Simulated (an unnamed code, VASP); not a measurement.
**Two plane-wave programs on WS2**

```
CELL_PARAMETERS angstrom
1.60710 0.92786 6.26330
-1.60710 0.92786 6.26330
0.00000 -1.85572 6.26330
ATOMIC_POSITIONS crystal
W 0.99936 0.99936 0.99936
S 0.75547 0.75547 0.75547
S 0.57647 0.57647 0.57647
```

Alike in both runs: task single point; functional PBEsol; dispersion D3(BJ); k mesh 12 × 12 × 12; occupations gaussian, width 0.05 eV; no spin polarisation.

|  | VASP | unnamed code |
| --- | --- | --- |
| version | VASP 6.6.1 | unnamed code |
| potentials or method | VASP PAW PBE potentials, release 64 (W_sv, S) | scalar-relativistic, plane waves, PAW |
| plane-wave cutoff (eV) | 520 | 420 |
| valence electrons in the cell | 26 | 26 |

|  | VASP | unnamed code | unnamed code less VASP |
| --- | --- | --- | --- |
| gap on the k mesh at the Fermi level (eV) | 0.94 | 0.92 | -0.014 |
| least direct gap on the mesh (eV) | 1.94 | 1.94 | -0.002 |
| pressure (GPa) | -18.7 | -18.8 | -0.07 |
| traceless stress, the component that is largest in VASP (GPa) | -6.10 | -6.13 | -0.031 |
| rms of the force components (eV/Å) | 1.089 | 1.095 | +0.0064 |

VASP's potentials were made for PBE, not for PBEsol, and the unnamed code warns of the same on its side. Atom by atom the forces differ by 0.006 eV/Å (rms over components).

Neither program's run includes spin-orbit coupling.

Time and hardware:

|  | VASP | unnamed code |
| --- | --- | --- |
| wall time | not given | 36 s |
| run on | 1 core | 1 thread |
| processor | Intel Xeon Platinum 8259CL (Skylake/Cascade Lake) | Arm Neoverse N1 |
| launch command | `mpirun -np 1 vasp_std > vasp.out` | `dft run input.yaml --threads 1 --pin off --max-ram 2048MiB --backend cpu --events-out ev --progress --plain --runs-dir out` |

Each run was timed once on a shared host, so it is rough. A time includes anything else that the run computed. The unnamed code was a development build.
